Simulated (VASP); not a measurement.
Runs of VASP 6.6.1 on SbPb. The structure is that of space group Cmmm (No. 65), or close to it. The cells are those of the table. 

```tsv
task	cell	gap on the mesh (eV)	pressure (GPa)
single point	a = 2.934, b = 2.934, c = 4.824 Å, angles 90.0, 90.0, 106.4°, 2 atoms	none	(a)
single point	a = 3.264, b = 3.264, c = 5.357 Å, angles 90.0, 90.0, 105.4°, 2 atoms	none	0.1
single point	a = 3.112, b = 3.112, c = 5.189 Å, angles 90.0, 90.0, 105.7°, 2 atoms	none	10.2
relaxation of cell and atoms	relaxed to 10 GPa from a = 3.390, b = 3.390, c = 5.453 Å, angles 90.0, 90.0, 104.5°, 2 atoms	none	10.0
relaxation of cell and atoms	relaxed to 20 GPa from a = 3.390, b = 3.390, c = 5.453 Å, angles 90.0, 90.0, 104.5°, 2 atoms	none	20.1
```

Alike in all rows: level LDA; potentials or basis VASP PAW LDA potentials, release 64 (Sb, Pb_d); no spin polarisation; k mesh 9 × 9 × 6; cutoff (eV) 500; smearing gaussian 0.15 eV.

Problem. Estimate the missing entries.

Solution. (a) 40.6.

Caveats: spin-orbit coupling is left out, which moves the levels of the heavy elements; an odd number of electrons without spin polarisation forces a metal; a magnetic or distorted state may lie lower; the cell stands under pressure (at least some runs); the cell is relaxed towards a set pressure, so the run minimises the enthalpy, not the energy (at least some runs).

A k mesh can miss the band edges, and the runs leave out spin-orbit coupling on Pb, Sb.

A gap of «none» marks levels without a gap at the run's occupations.

Wall-clock times with 2 atoms in the input: LDA single point (3 runs), 14 to 17 s each; LDA cell relaxation (2 runs), 2.8 to 3.3 min each. They ran on one MPI rank of Intel Xeon 6975P-C (Granite Rapids). Launch command: `mpirun -np 1 vasp_std > vasp.out`. The times give a sense of scale, and aren't a controlled comparison. The hosts were shared with other jobs.
